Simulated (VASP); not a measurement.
# NaTaO (P3m1) in VASP: further runs

NaTaO is run at these levels: PBE; tasks: single point.

Everything below comes from runs of VASP 6.6.1. Logs are shortened: lines on timing, memory, paths and dates and some standing lists are left out, and cuts for length are marked.

## (1) The cell of the first run

The structure is trigonal, space group P3m1 (No. 156). The conventional cell has a = 2.944 Å, b = 2.944 Å, c = 5.898 Å, α = 90.00°, β = 90.00°, γ = 120.00°. Na (site symmetry 3m) has 3 O at 2.35 Å and 6 Na at 2.94 Å within 3.1 Å. Within 3.0 Å of Ta (site symmetry 3m) lie 3 O at 2.17 Å and 6 Ta at 2.94 Å. Within 3.0 Å of O (site symmetry 3m) lie 3 Ta at 2.17 Å and 3 Na at 2.35 Å and 6 O at 2.94 Å.

The cell was generated, and may not be a known phase.

## (2) Single point, PBE

File INCAR:

```
PREC     = Accurate       # precision mode
ENCUT    = 600            # plane-wave cutoff, eV
EDIFF    = 1E-6           # SCF threshold, eV
ISMEAR   = 0              # smearing method
SIGMA    = 0.1            # smearing width, eV
LREAL    = F              # projectors in reciprocal space
LASPH    = T              # aspherical terms in the spheres
NELM     = 120            # most SCF steps
ALGO     = Normal         # electronic algorithm
ISIF     = 2              # what is computed and relaxed
LWAVE    = F              # write WAVECAR
LCHARG   = F              # write CHGCAR
GGA      = PE             # functional
NBANDS   = 19             # bands
GGA_COMPAT= F
```

File KPOINTS:

```
regular mesh
0
Gamma
  6 6 4
```

File POSCAR:

```
NaTaO
1.0
    2.9441991468      0.0000000000      0.0000000000
   -1.4720995734      2.5497512550      0.0000000000
    0.0000000000      0.0000000000      5.8975062681
Na Ta O
1 1 1
Direct
    0.3333333333      0.6666666667      0.0732646455
    0.0000000000      0.0000000000      0.5782452843
    0.6666666667      0.3333333333      0.3484900602
```

Potentials or basis: VASP PAW PBE potentials, release 64 (Na_pv, Ta_pv, O).

On the command line:

```console
$ cat potpaw_PBE.64/Na_pv/POTCAR potpaw_PBE.64/Ta_pv/POTCAR potpaw_PBE.64/O/POTCAR > POTCAR
$ mpirun -np 1 vasp_std > vasp.out
```

OUTCAR:

```text
PREC = Accurate
   ENCUT = 600
   EDIFF = 1E-6
   ISMEAR = 0
   LREAL = F
   LASPH = T
   NELM = 120
   ISIF = 2
   GGA = PE

 ion  position               nearest neighbor table
   1  0.333  0.667  0.073-   3 2.35   3 2.35   3 2.35
   2  0.000  0.000  0.578-   3 2.17   3 2.17   3 2.17
   3  0.667  0.333  0.348-   2 2.17   2 2.17   2 2.17   1 2.35   1 2.35   1 2.35

  LATTYP: Found a hexagonal cell.
 ALAT       =     2.9441991468
 C/A-ratio  =     2.0030935321

  Lattice vectors:

 A1 = (   2.9441991468,   0.0000000000,   0.0000000000)
 A2 = (  -1.4720995734,   2.5497512550,   0.0000000000)
 A3 = (   0.0000000000,   0.0000000000,   5.8975062681)

Analysis of symmetry for initial positions (statically):
=====================================================================
 Subroutine PRICEL returns:
 Original cell was already a primitive cell.

 Routine SETGRP: Setting up the symmetry group for a
 hexagonal supercell.

 Subroutine GETGRP returns: Found  6 space group operations
 (whereof  6 operations were pure point group operations)
 out of a pool of 24 trial point group operations.

The static configuration has the point symmetry C_3v.

Analysis of symmetry for dynamics (positions and initial velocities):
=====================================================================
 Subroutine PRICEL returns:
 Original cell was already a primitive cell.

 Routine SETGRP: Setting up the symmetry group for a
 hexagonal supercell.

 Subroutine GETGRP returns: Found  6 space group operations
 (whereof  6 operations were pure point group operations)
 out of a pool of 24 trial point group operations.

The dynamic configuration has the point symmetry C_3v.

 Subroutine INISYM returns: Found  6 space group operations
 (whereof  6 operations are pure point group operations),
 and found     1 'primitive' translations

----------------------------------------------------------------------------------------

                                     Primitive cell

  volume of cell :      44.2724

  direct lattice vectors                    reciprocal lattice vectors
     2.944199147  0.000000000  0.000000000     0.339650937  0.196097560  0.000000000
    -1.472099573  2.549751255  0.000000000     0.000000000  0.392195120  0.000000000
     0.000000000  0.000000000  5.897506268     0.000000000  0.000000000  0.169563194

  length of vectors
     2.944199147  2.944199147  5.897506268     0.392195120  0.392195120  0.169563194

  position of ions in fractional coordinates (direct lattice)
     0.333333333  0.666666667  0.073264645
     0.000000000  0.000000000  0.578245284
     0.666666667  0.333333333  0.348490060

  ion indices of the primitive-cell ions
   primitive index   ion index
                 1           1
                 2           2
                 3           3

----------------------------------------------------------------------------------------

 KPOINTS: regular mesh

Automatic generation of k-mesh.
 Grid dimensions read from file:
 generate k-points for:    6    6    4

 Generating k-lattice:

  Cartesian coordinates                     Fractional coordinates (reciprocal lattice)
     0.056608490  0.032682927  0.000000000     0.166666667 -0.000000000  0.000000000
     0.000000000  0.065365853  0.000000000     0.000000000  0.166666667  0.000000000
     0.000000000  0.000000000  0.042390799     0.000000000  0.000000000  0.250000000

  Length of vectors
     0.065365853  0.065365853  0.042390799

  Shift w.r.t. Gamma in fractional coordinates (k-lattice)
     0.000000000  0.000000000  0.000000000

 Subroutine IBZKPT returns following result:
 ===========================================

 Found     24 irreducible k-points:

 Following reciprocal coordinates:
            Coordinates               Weight
  0.000000  0.000000  0.000000      1.000000
  0.166667  0.000000  0.000000      6.000000
  0.333333 -0.000000  0.000000      6.000000
  0.500000  0.000000  0.000000      3.000000
  0.166667  0.166667  0.000000      6.000000
  0.333333  0.166667  0.000000     12.000000
[... 16 lines left out ...]
  0.333333  0.166667  0.500000     12.000000
  0.333333  0.333333  0.500000      2.000000
   k-points           NKPTS =     24   k-points in BZ     NKDIM =     24   number of bands    NBANDS=     19
   number of dos      NEDOS =    301   number of ions     NIONS =      3
   total plane-waves  NPLWV =  27648
   dimension x,y,z NGX =    24 NGY =   24 NGZ =   48
   dimension x,y,z NGXF=    48 NGYF=   48 NGZF=   96
   ions per type =               1   1   1
   NGX,Y,Z   is equivalent  to a cutoff of  13.55, 13.55, 13.53 a.u.
   NGXF,Y,Z  is equivalent  to a cutoff of  27.10, 27.10, 27.06 a.u.
 SYSTEM =  unknown system
   PREC   = accura    normal or accurate (medium, high low for compatibility)
   ISTART =      0    job   : 0-new  1-cont  2-samecut
   ICHARG =      2    charge: 1-file 2-atom 10-const
   ISPIN  =      1    spin polarized calculation?
   LNONCOLLINEAR =      F non collinear calculations
   LSORBIT =      F    spin-orbit coupling
   LASPH  =      T    aspherical Exc in radial PAW
   ENCUT  =  600.0 eV  44.10 Ry    6.64 a.u.   5.88  5.88 11.78*2*pi/ulx,y,z
   NELM   =    120;   NELMIN=  2; NELMDL= -5     # of ELM steps
   EDIFF  = 0.1E-05   stopping-criterion for ELM
   LREAL  =      F    real-space projection
   EDIFFG = 0.1E-04   stopping-criterion for IOM
   NSW    =      0    number of steps for IOM
   IBRION =     -1    ionic relax: 0-MD 1-quasi-New 2-CG
   NFREE  =      0    steps in history (QN), initial steepest desc. (CG)
   ISIF   =      2    stress and relaxation
   ISYM   =      2    0-nonsym 1-usesym 2-fastsym
   POTIM  = 0.5000    time-step for ionic-motion
   TEBEG  =    0.0;   TEEND  =   0.0 temperature during run
   PSTRESS=    0.0 pullay stress
   NELECT =      24.0000    total number of electrons
   NUPDOWN=      -1.0000    fix difference up-down
   EMIN   =  10.00;   EMAX   =-10.00  energy-range for DOS
   EFERMI =   0.00;   METHOD = LEGACY
   ISMEAR =     0;   SIGMA  =   0.10  broadening in eV -4-tet -1-fermi 0-gaus
   EFERMI_NEDOS =   21; number of points for ismear=-14 and -15
   IALGO  =     38    algorithm
   IMIX   =      4    mixing-type and parameters
     AMIX     =   0.40;   BMIX     =  1.00
     AMIX_MAG =   1.60;   BMIX_MAG =  1.00
  volume/ion in A,a.u.               =      14.76        99.59
  Fermi-wavevector in a.u.,A,eV,Ry     =   1.334855  2.522510 24.243378  1.781838
  Thomas-Fermi vector in A             =   2.463604
   LORBIT       =      0    0 simple, 1 ext, 2 COOP (PROOUT), +10 PAW based schemes
   GGA     = PE    functional components
   LHFCALC =     F    Hartree Fock is set to
   AEXX    =    0.0000 exact exchange contribution
   IVDW    =     0    specifies the selected vdW correction
   LEPSILON=     F    determine dielectric tensor
   LRPA    =     F    only Hartree local field effects (RPA)
 non-spin polarized calculation
 Gauss-broadening in eV      SIGMA  =   0.10
  energy-cutoff  :      600.00
  volume of cell :       44.27
 maximum number of plane-waves:      1505
   NGX = 11   NGY = 11   NGZ = 23

 number of electron      24.0000007 magnetization

 Free energy of the ion-electron system (eV)
  ---------------------------------------------------
  ext. energy  EPLUGINS =         0.00000000
  ---------------------------------------------------
  free energy    TOTEN  =       -21.43224384 eV

  energy without entropy =      -21.43222482  energy(sigma->0) =      -21.43223433

 E-fermi :   4.3652     XC(G=0): -10.6720

 val. band max:        4.1446641480   @ k =   0.5000   0.0000   0.0000
 cond. band min:       4.5994557205   @ k =   0.1667   0.1667   0.5000
 fundamental gap:      0.4547915726
 Fermi energy:         4.3652070352

 k-point     1 :       0.0000    0.0000    0.0000
  band No.  band energies     occupation
      1     -30.6538      2.00000
      2     -29.8707      2.00000
      3     -29.8707      2.00000
      4     -19.9056      2.00000
      5     -19.8663      2.00000
      6     -19.8663      2.00000
[... 11 lines left out ...]
     18       9.2639      0.00000
     19      17.0184      0.00000

 k-point     2 :       0.1667    0.0000    0.0000
  band No.  band energies     occupation
      1     -30.6117      2.00000
      2     -30.1106      2.00000
      3     -29.9238      2.00000
      4     -19.9431      2.00000
      5     -19.8814      2.00000
      6     -19.8808      2.00000
[... 11 lines left out ...]
     18      11.0947      0.00000
     19      16.5618      0.00000

 k-point     3 :       0.3333   -0.0000    0.0000
  band No.  band energies     occupation
      1     -30.5887      2.00000
      2     -30.5024      2.00000
      3     -30.0285      2.00000
      4     -20.0813      2.00000
      5     -19.9098      2.00000
      6     -19.8437      2.00000
[... 11 lines left out ...]
     18      12.7266      0.00000
     19      13.0289      0.00000

 k-point     4 :       0.5000    0.0000    0.0000
  band No.  band energies     occupation
      1     -30.7901      2.00000
      2     -30.4736      2.00000
      3     -30.0799      2.00000
      4     -20.1487      2.00000
      5     -19.9243      2.00000
      6     -19.8243      2.00000
[... 11 lines left out ...]
     18      12.2194      0.00000
     19      12.7732      0.00000

 k-point     5 :       0.1667    0.1667    0.0000
  band No.  band energies     occupation
      1     -30.5529      2.00000
      2     -30.4052      2.00000
      3     -30.0496      2.00000
      4     -20.0335      2.00000
      5     -19.9167      2.00000
      6     -19.8530      2.00000
[... 11 lines left out ...]
     18      12.4820      0.00000
     19      14.4822      0.00000

 k-point     6 :       0.3333    0.1667    0.0000
  band No.  band energies     occupation
      1     -30.6778      2.00000
      2     -30.4728      2.00000
      3     -30.2049      2.00000
      4     -20.1117      2.00000
      5     -19.9620      2.00000
      6     -19.8241      2.00000
[... 11 lines left out ...]
     18      12.3029      0.00000
     19      13.5937      0.00000

 k-point     7 :       0.3333    0.3333    0.0000
  band No.  band energies     occupation
      1     -30.5478      2.00000
      2     -30.4789      2.00000
      3     -30.4520      2.00000
      4     -20.0676      2.00000
      5     -20.0472      2.00000
      6     -19.8144      2.00000
[... 11 lines left out ...]
     18      12.1981      0.00000
     19      13.8664      0.00000

 k-point     8 :       0.0000    0.0000    0.2500
  band No.  band energies     occupation
      1     -30.6536      2.00000
      2     -29.8707      2.00000
      3     -29.8707      2.00000
      4     -19.9095      2.00000
      5     -19.8663      2.00000
      6     -19.8663      2.00000
[... 256 lines left out ...]
 k-point    20 :       0.3333   -0.0000    0.5000
  band No.  band energies     occupation
      1     -30.5888      2.00000
      2     -30.5024      2.00000
      3     -30.0284      2.00000
      4     -20.0805      2.00000
      5     -19.9099      2.00000
      6     -19.8443      2.00000
[... 11 lines left out ...]
     18      12.6166      0.00000
     19      15.2374      0.00000

 k-point    21 :       0.5000    0.0000    0.5000
  band No.  band energies     occupation
      1     -30.7901      2.00000
      2     -30.4736      2.00000
      3     -30.0799      2.00000
      4     -20.1480      2.00000
      5     -19.9244      2.00000
      6     -19.8233      2.00000
[... 11 lines left out ...]
     18      11.2830      0.00000
     19      14.0762      0.00000

 k-point    22 :       0.1667    0.1667    0.5000
  band No.  band energies     occupation
      1     -30.5529      2.00000
      2     -30.4053      2.00000
      3     -30.0496      2.00000
      4     -20.0327      2.00000
      5     -19.9168      2.00000
      6     -19.8546      2.00000
[... 11 lines left out ...]
     18      13.8019      0.00000
     19      15.2502      0.00000

 k-point    23 :       0.3333    0.1667    0.5000
  band No.  band energies     occupation
      1     -30.6778      2.00000
      2     -30.4729      2.00000
      3     -30.2049      2.00000
      4     -20.1112      2.00000
      5     -19.9621      2.00000
      6     -19.8236      2.00000
[... 11 lines left out ...]
     18      12.1834      0.00000
     19      14.6575      0.00000

 k-point    24 :       0.3333    0.3333    0.5000
  band No.  band energies     occupation
      1     -30.5478      2.00000
      2     -30.4790      2.00000
      3     -30.4521      2.00000
      4     -20.0682      2.00000
      5     -20.0466      2.00000
      6     -19.8137      2.00000
[... 11 lines left out ...]
     18      13.0533      0.00000
     19      13.2973      0.00000

------------------------ aborting loop because EDIFF is reached ----------------------------------------

  FORCE on cell =-STRESS in cart. coord.  units (eV):
  Direction    XX          YY          ZZ          XY          YZ          ZX
  --------------------------------------------------------------------------------------
  -------------------------------------------------------------------------------------
  Total        0.0852006      0.0852006     -0.0047320      0.0000000      0.0000000      0.0000000
  in kB        3.0833276      3.0833276     -0.1712448      0.0000000      0.0000000      0.0000000
  external PRESSURE =       1.9984701 kB  Pullay stress =       0.0000000 kB

 VOLUME and BASIS-vectors are now :
 -----------------------------------------------------------------------------
  energy-cutoff  :      600.00
  volume of cell :       44.27
      direct lattice vectors                 reciprocal lattice vectors
     2.944199147  0.000000000  0.000000000     0.339650937  0.196097560  0.000000000
    -1.472099573  2.549751255  0.000000000     0.000000000  0.392195120  0.000000000
     0.000000000  0.000000000  5.897506268     0.000000000  0.000000000  0.169563194

 POSITION                                       TOTAL-FORCE (eV/Angst)
 -----------------------------------------------------------------------------------
     -0.00000      1.69983      0.43208        -0.000000     -0.000000     -0.002042
      0.00000      0.00000      3.41021        -0.000000     -0.000000     -0.005057
      1.47210      0.84992      2.05522         0.000000      0.000000      0.007099
 -----------------------------------------------------------------------------------
    total drift:                               -0.000000      0.000000     -0.000365

  FREE ENERGIE OF THE ION-ELECTRON SYSTEM (eV)
  ---------------------------------------------------
  free  energy   TOTEN  =       -21.4322438436 eV

  energy  without entropy=      -21.4322248222  energy(sigma->0) =      -21.43223433
```

It took 19 s on 1 thread of Intel Xeon 8259CL, shared host; peak memory 0.18 GiB.

Results:

* Free energy: -21.4322 eV
* Pressure: 0.2 GPa
* Largest force: 0.007 eV/Å
* Band gap on the k mesh: 0.45 eV (least direct gap 1.01 eV)

Forces on the atoms (eV/Å):
```
Na   0.000  0.000 -0.002
Ta   0.000  0.000 -0.005
O    0.000  0.000  0.007
```

Caveat: spin-orbit coupling is left out, which moves the levels of the heavy elements.

## (3) Single point, PBE

File INCAR:

```
  PREC = Accurate
  ENCUT = 600
  EDIFF = 1E-6
  ISMEAR = 0
  SIGMA = 0.2
  LREAL = F
  LASPH = T
  NELM = 120
  ALGO = Normal
  ISIF = 2
  LWAVE = F
  LCHARG = F
  GGA = PE
  NBANDS = 19
  GGA_COMPAT = F
```

File KPOINTS:

```
regular mesh
0
Gamma
  7 7 4
```

File POSCAR:

```
NaTaO
1.0
    2.9443758714      0.0000000027      0.0000000000
   -1.4721879380      2.5499043016      0.0000000000
    0.0000000000      0.0000000000      5.8931880349
Na Ta O
1 1 1
Direct
    0.6666666667      0.3333333333      1.0724560005
    0.3333333333      0.6666666667      0.5785599157
    0.0000000000      0.0000000000      0.3489840738
```

Potentials or basis: VASP PAW PBE potentials, release 64 (Na_pv, Ta_pv, O).

On the command line:

```console
$ cat potpaw_PBE.64/Na_pv/POTCAR potpaw_PBE.64/Ta_pv/POTCAR potpaw_PBE.64/O/POTCAR > POTCAR
$ mpirun -np 1 vasp_std > vasp.out
```

It took 26 s on 1 thread of Intel Xeon 8259CL, shared host; peak memory 0.19 GiB.

It converged, with:

```
Free energy            : -21.4369 eV
Pressure               : 0.2 GPa
Largest force          : 0.056 eV/Å
Band gap on the k mesh : 0.52 eV (least direct gap 0.99 eV)
```

Forces in eV/Å, atoms in the order of the input:
```
Na   0.000  0.000  0.032
Ta   0.000  0.000  0.025
O    0.000  0.000 -0.056
```

Stress tensor (GPa, compression positive):
```
0.18 0.00 0.00
0.00 0.18 0.00
0.00 0.00 0.33
```

Levels at points of the mesh, in eV from the valence-band top:
| k point | band 9 | band 10 | band 11 | band 12 | band 13 | band 14 | band 15 | band 16 |
| --- | --- | --- | --- | --- | --- | --- | --- | --- |
| (0.00, 0.00, 0.00) | -4.04 | -4.04 | -3.41 | -0.15 | 1.71 | 1.71 | 4.30 | 4.39 |
| (0.00, 0.00, 0.50) | -4.04 | -4.04 | -2.20 | -1.24 | 1.70 | 1.70 | 2.86 | 4.41 |

Caveat: spin-orbit coupling is left out, which moves the levels of the heavy elements. A k mesh can miss the band edges.

## (4) Single point, PBE

File INCAR:

```
SYSTEM = NaTaO
PREC = Accurate ; ENCUT = 600
EDIFF = 1E-6 ; ISMEAR = 0
SIGMA = 0.2 ; LREAL = .FALSE.
LASPH = .TRUE. ; NELM = 120
ALGO = Normal ; ISIF = 2
LWAVE = .FALSE. ; LCHARG = .FALSE.
GGA = PE ; NBANDS = 19
GGA_COMPAT = .FALSE.
```

File KPOINTS:

```
regular mesh
0
G
  7 7 4
  0 0 0
```

File POSCAR:

```
NaTaO
1.0
    2.9441991468      0.0000000000      0.0000000000
   -1.4720995734      2.5497512550      0.0000000000
    0.0000000000      0.0000000000      5.8975062681
Na Ta O
1 1 1
Direct
    0.3333333333      0.6666666667      0.0732646455
    0.0000000000      0.0000000000      0.5782452843
    0.6666666667      0.3333333333      0.3484900602
```

On the command line:

```console
$ cat potpaw_PBE.64/Na_pv/POTCAR potpaw_PBE.64/Ta_pv/POTCAR potpaw_PBE.64/O/POTCAR > POTCAR
$ mpirun -np 1 vasp_std > vasp.out
```

Run time: 24 s. Hardware: 1 thread of Intel Xeon 8259CL, shared host; peak memory 0.19 GiB.

The run converged. Its results:

- Free energy: -21.4372 eV
- Pressure: 0.2 GPa
- Largest force: 0.021 eV/Å
- Band gap on the k mesh: 0.51 eV (least direct gap 0.99 eV)

Forces in eV/Å, atoms in the order of the input:
```
Na   0.000  0.000  0.002
Ta   0.000  0.000  0.019
O    0.000  0.000 -0.021
```

Levels at points of the mesh, in eV from the valence-band top:
| k point | band 9 | band 10 | band 11 | band 12 | band 13 | band 14 | band 15 | band 16 |
| --- | --- | --- | --- | --- | --- | --- | --- | --- |
| (0.00, 0.00, 0.00) | -4.04 | -4.04 | -3.41 | -0.16 | 1.70 | 1.70 | 4.29 | 4.38 |
| (0.00, 0.00, 0.50) | -4.04 | -4.04 | -2.20 | -1.25 | 1.70 | 1.70 | 2.85 | 4.40 |

Caveat: spin-orbit coupling is left out, which moves the levels of the heavy elements.

## (5) Summary

| cell | k mesh | smearing | gap on the mesh (eV) | pressure (GPa) | largest force (eV/Å) |
| --- | --- | --- | --- | --- | --- |
| a = 2.944, b = 2.944, c = 5.898 Å, angles 90.0, 90.0, 120.0°, 3 atoms, atomic positions A | 6 × 6 × 4 | gaussian 0.1 eV | 0.45 | 0.2 | 0.01 |
| a = 2.944, b = 2.944, c = 5.893 Å, angles 90.0, 90.0, 120.0°, 3 atoms, atomic positions B | 7 × 7 × 4 | gaussian 0.2 eV | 0.52 | 0.2 | 0.06 |
| a = 2.944, b = 2.944, c = 5.898 Å, angles 90.0, 90.0, 120.0°, 3 atoms, atomic positions A | 7 × 7 × 4 | gaussian 0.2 eV | 0.51 | 0.2 | 0.02 |

Alike in all rows: task single point; level PBE; potentials or basis VASP PAW PBE potentials, release 64 (Na_pv, Ta_pv, O); no spin polarisation; cutoff (eV) 600.

Caveats: spin-orbit coupling is left out, which moves the levels of the heavy elements.

Absolute energies hang on the potentials; compare differences alone.
